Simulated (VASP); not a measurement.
# AlAs in VASP: further runs, part 2 of 2

VASP 6.6.1.

## (3) Single point, PBE+D3(BJ) (layers slid over each other)

Input file INCAR:

```
SYSTEM = AlAs
PREC     = Accurate       ! precision mode
ENCUT    = 400            ! plane-wave cutoff, eV
EDIFF    = 1E-6           ! SCF threshold, eV
ISMEAR   = 0              ! smearing method
SIGMA    = 0.05           ! smearing width, eV
LREAL    = .False.        ! projectors in reciprocal space
LASPH    = .True.         ! aspherical terms in the spheres
NELM     = 120            ! most SCF steps
ALGO     = Normal         ! electronic algorithm
ISIF     = 2              ! what is computed and relaxed
LWAVE    = .False.        ! write WAVECAR
LCHARG   = .False.        ! write CHGCAR
LDIPOL   = .True.       
IDIPOL   = 3            
DIPOL    = 0.5 0.5 0.366
GGA      = PE             ! functional
IVDW     = 12             ! dispersion correction
NBANDS   = 16             ! bands
GGA_COMPAT= .False.      
NELMDL   = -8
```

Input file KPOINTS:

```
regular mesh
0
Gamma
  9 9 1
  0 0 0
```

Input file POSCAR:

```
AlAs
1.0
    4.0381638309      0.0000000000      0.0000000000
   -2.0190819154      3.4971524622      0.0000000000
    0.0000000000      0.0000000000     18.4172773539
Al As
2 2
Direct
    0.3333333333      0.6666666667      0.2692384212
    0.1111111111      1.2222222222      0.4879807792
    0.6666666667      0.3333333333      0.2443357894
    0.4444444444      0.8888888889      0.4630781474
```

Potentials or basis: VASP PAW PBE potentials, release 64 (Al, As).

On the command line:

```console
cat potpaw_PBE.64/Al/POTCAR potpaw_PBE.64/As/POTCAR > POTCAR
mpirun -np 1 vasp_std > vasp.out
```

Wall time 55 s (1 thread of Intel Xeon 6975P-C (Granite Rapids), shared host); peak memory 0.32 GiB.

Results (log left out):

```yaml
Free_energy: -17.5680 eV
Largest_force: 0.258 eV/Å
Band_gap_on_the_k_mesh: 0.83 eV (least direct gap 1.03 eV)
Dispersion_energy_per_atom: -0.184 eV
```

Forces in eV/Å, atoms in the order of the input:
```
Al   0.000  0.019  0.249
Al   0.000  0.055 -0.025
As   0.000  0.097 -0.030
As   0.000 -0.171 -0.194
```

Levels at points of the mesh, in eV from the valence-band top:
```
           k point  band 6  band 7  band 8  band 9  band 10  band 11
(0.00, 0.00, 0.00)   -1.58   -0.53   -0.52    0.83     1.89     2.77
```

Caveat: the cell differs from its parent crystal (layers slid over each other).

## (4) Single point, PBE+D3(BJ) (layers slid over each other)

Input file INCAR:

```
SYSTEM = AlAs
PREC = Accurate
ENCUT = 400
EDIFF = 1E-6
ISMEAR = 0
SIGMA = 0.05
LREAL = .False.
LASPH = .True.
NELM = 120
ALGO = Normal
ISIF = 2
LWAVE = .False.
LCHARG = .False.
LDIPOL = .True.
IDIPOL = 3
DIPOL = 0.5 0.5 0.366
GGA = PE
IVDW = 12
NBANDS = 16
GGA_COMPAT = .False.
NELMDL = -8
```

KPOINTS is that of step 3.

Input file POSCAR:

```
AlAs
1.0
    4.0381638309      0.0000000000      0.0000000000
   -2.0190819154      3.4971524622      0.0000000000
    0.0000000000      0.0000000000     18.4172773539
Al As
2 2
Direct
    0.3333333333      0.6666666667      0.2692384212
    0.2222222222      1.1111111111      0.4879807792
    0.6666666667      0.3333333333      0.2443357894
    0.5555555556      0.7777777778      0.4630781474
```

Potentials or basis: VASP PAW PBE potentials, release 64 (Al, As).

On the command line:

```console
cat potpaw_PBE.64/Al/POTCAR potpaw_PBE.64/As/POTCAR > POTCAR
mpirun -np 1 vasp_std > vasp.out
```

OUTCAR:

```text
SYSTEM = AlAs
   PREC = Accurate
   ENCUT = 400
   EDIFF = 1E-6
   ISMEAR = 0
   LREAL = .False.
   LASPH = .True.
   NELM = 120
   ISIF = 2
   GGA = PE
   IVDW = 12
   NELMDL = -8
 IVDW          = 12

 ion  position               nearest neighbor table
   1  0.333  0.667  0.269-   3 2.38   3 2.38   3 2.38
   2  0.222  0.111  0.488-   4 2.38   4 2.38   4 2.38
   3  0.667  0.333  0.244-   1 2.38   1 2.38   1 2.38
   4  0.556  0.778  0.463-   2 2.38   2 2.38   2 2.38

  LATTYP: Found a hexagonal cell.
 ALAT       =     4.0381638309
 C/A-ratio  =     4.5608048918

  Lattice vectors:

 A1 = (   4.0381638309,   0.0000000000,   0.0000000000)
 A2 = (  -2.0190819154,   3.4971524622,   0.0000000000)
 A3 = (   0.0000000000,   0.0000000000,  18.4172773539)

Analysis of symmetry for initial positions (statically):
=====================================================================
 Subroutine PRICEL returns:
 Original cell was already a primitive cell.

 Routine SETGRP: Setting up the symmetry group for a
 hexagonal supercell.

 Subroutine GETGRP returns: Found  2 space group operations
[... 179 lines left out ...]
      1     -13.5164      2.00000
      2     -12.4487      2.00000
      3      -5.0216      2.00000
      4      -3.3594      2.00000
      5      -3.1578      2.00000
      6      -3.1520      2.00000
[... 433 lines left out ...]
      3      -7.5129      2.00000
      4      -6.4978      2.00000
      5      -5.4517      2.00000
      6      -4.4195      2.00000
[... 8 lines left out ...]
     15       4.2580      0.00000
     16       4.7510      0.00000

 [... further k-points ...]

------------------------ aborting loop because EDIFF is reached ----------------------------------------

 vacuum level on the upper side and lower side of the slab       (xc-potential included)        -0.907         0.860

 Edisp (eV)   -0.73568

 E8    (eV) :    -0.3313

  FORCE on cell =-STRESS in cart. coord.  units (eV):
  Direction    XX          YY          ZZ          XY          YZ          ZX
  --------------------------------------------------------------------------------------
  -------------------------------------------------------------------------------------
  Total       0.09953     0.25907    -0.88295    -0.13817    -0.11137    -0.19291
  in kB       0.61313     1.59592    -5.43907    -0.85112    -0.68607    -1.18831
  external pressure =       -1.08 kB  Pullay stress =        0.00 kB

 VOLUME and BASIS-vectors are now :
 -----------------------------------------------------------------------------
  energy-cutoff  :      400.00
  volume of cell :      260.09
      direct lattice vectors                 reciprocal lattice vectors
     4.038163831  0.000000000  0.000000000     0.247637303  0.142973464  0.000000000
    -2.019081915  3.497152462  0.000000000     0.000000000  0.285946927  0.000000000
     0.000000000  0.000000000 18.417277354     0.000000000  0.000000000  0.054296842

 POSITION                                       TOTAL-FORCE (eV/Angst)
 -----------------------------------------------------------------------------------
     -0.00000      2.33143      4.95864         0.036905      0.021307      0.255409
      0.67303      0.38857      8.98728         0.040289      0.023261     -0.047696
      2.01908      1.16572      4.50000         0.019758      0.011408     -0.016452
      0.67303      2.72001      8.52864        -0.096952     -0.055975     -0.191261
 -----------------------------------------------------------------------------------
    total drift:                               -0.000042     -0.000025     -0.000198

  FREE ENERGIE OF THE ION-ELECTRON SYSTEM (eV)
  ---------------------------------------------------
  free  energy   TOTEN  =       -17.5812205527 eV

  energy  without entropy=      -17.5812205527  energy(sigma->0) =      -17.58122055

 vacuum level on the upper side and lower side of the slab         2.177         4.019
```

Wall time 51 s (1 thread of Intel Xeon 6975P-C (Granite Rapids), shared host); peak memory 0.32 GiB.

What came out:

- Free energy: -17.5812 eV
- Largest force: 0.259 eV/Å
- Band gap on the k mesh: 0.88 eV (least direct gap 1.11 eV)
- Dispersion energy per atom: -0.184 eV

Forces on the atoms (eV/Å):
```
Al   0.037  0.021  0.255
Al   0.040  0.023 -0.048
As   0.020  0.011 -0.016
As  -0.097 -0.056 -0.191
```

Caveat: the cell differs from its parent crystal (layers slid over each other).

## (5) Summary

| cell | gap on the mesh (eV) | largest force (eV/Å) |
| --- | --- | --- |
| as given, atomic positions A | 1.14 | 0.13 |
| as given, atomic positions B | 0.83 | 0.26 |
| as given, atomic positions C | 0.88 | 0.26 |

Alike in all rows: task single point; level PBE+D3(BJ); potentials or basis VASP PAW PBE potentials, release 64 (Al, As); no spin polarisation; k mesh 9 × 9 × 1; cutoff (eV) 400; smearing gaussian 0.05 eV.

Absolute energies hang on the potentials; compare differences alone.
